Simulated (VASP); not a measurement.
Input of a VASP 6.6.1 run:

INCAR

```
SYSTEM = SrMg
ALGO = Normal
EDIFF = 1E-6
ENCUT = 600
GGA_COMPAT = .FALSE.
ISIF = 2
ISMEAR = -1
LASPH = .TRUE.
LCHARG = .FALSE.
LREAL = .FALSE.
LWAVE = .FALSE.
NBANDS = 13
NELM = 120
PREC = Accurate
SIGMA = 0.02
```

Contents of KPOINTS:

```
k-points
0
G
  3 3 2
  0 0 0
```

The input POSCAR:

```
SrMg
1.0
    4.0516740000      0.0000000000      0.0000000000
   -2.0258370000      3.5088530000      0.0000000000
    0.0000000000      0.0000000000      5.5893800000
Sr Mg
1 1
Direct
    0.0001574518     -0.0001426033     -0.0000684085
    0.6660990500      0.3338474209      0.5002466139
```

Potentials or basis: VASP PAW LDA potentials, release 64 (Sr_sv, Mg).

The run is started by

```bash
$ cat potpaw_LDA.64/Sr_sv/POTCAR potpaw_LDA.64/Mg/POTCAR > POTCAR
$ mpirun -np 1 vasp_std > vasp.out
```

Estimate the pressure.

-1.6 GPa.

Estimate the band gap on the k mesh.

zero (bands 6 and 7 overlap by 0.47 eV).

What does it give for the largest force?

0.004 eV/Å.

Stress tensor (GPa, compression positive):
```
-0.04  0.02  0.00
 0.02 -0.02  0.00
 0.00  0.00 -4.61
```

Caveat: the k points lie up to 0.60 Å⁻¹ apart.

Time and hardware: the LDA single point behind this (2 atoms in its input) took 11 s on one MPI rank of Intel Xeon 8481C. The host was shared with other jobs.
